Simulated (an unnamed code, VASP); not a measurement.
**One calculation of KMgPd3, two programs**

```
K Mg Pd
1.0
     4.66672    0.00000    0.00000
     0.00000    4.66672    0.00000
     0.00000    0.00000    4.66672
K Mg Pd
1 1 3
Cartesian
  2.3334 2.3334 2.3334
  0.0000 0.0000 0.0000
  2.3334 2.3334 0.0000
  2.3334 0.0000 2.3334
  0.0000 2.3334 2.3334
```

Change from the starting cell: species swapped into the Dy3AlN type (Pm-3m, No. 221).

Alike in both runs: task relaxation of cell and atoms; functional PBE; k mesh 4 × 4 × 4; occupations gaussian, width 0.1 eV; no spin polarisation.

```csv
,VASP,unnamed code
version,VASP 6.6.1,unnamed code
potentials or method,"VASP PAW PBE potentials, release 64 (K_sv, Mg, Pd), cutoff 600 eV","scalar-relativistic, plane waves, PAW"
valence electrons in the cell,41,73
```

```tsv
	VASP	unnamed code	unnamed code less VASP
gap on the k mesh at the Fermi level, each at its own relaxed structure (eV)	none	none	-
relaxed volume (Å³/atom)	25.02	24.74	-0.282
relaxed cell length with the largest relative difference (Å)	5.001	4.982	-0.0189
```

A gap of «none» marks a metal or a gap that the smearing closes. VASP's potentials hold 41 valence electrons a cell and the unnamed code's 73, so a difference there can come from the potentials and not from the codes.

Noted on VASP's run: the volume moved by over 15 %.

Cost of the runs:

- unnamed code: 13 s of wall time on 1 thread of an Arm Neoverse V2, started by `dft run input.yaml --threads 1 --pin off --max-ram 2560MiB --backend cpu --events-out ev --progress --plain --runs-dir out`.

Each time is that of a single run on a host shared with other jobs, which can slow it. The unnamed code's time covers its whole relaxation, of 5 steps. The unnamed code was a development build.
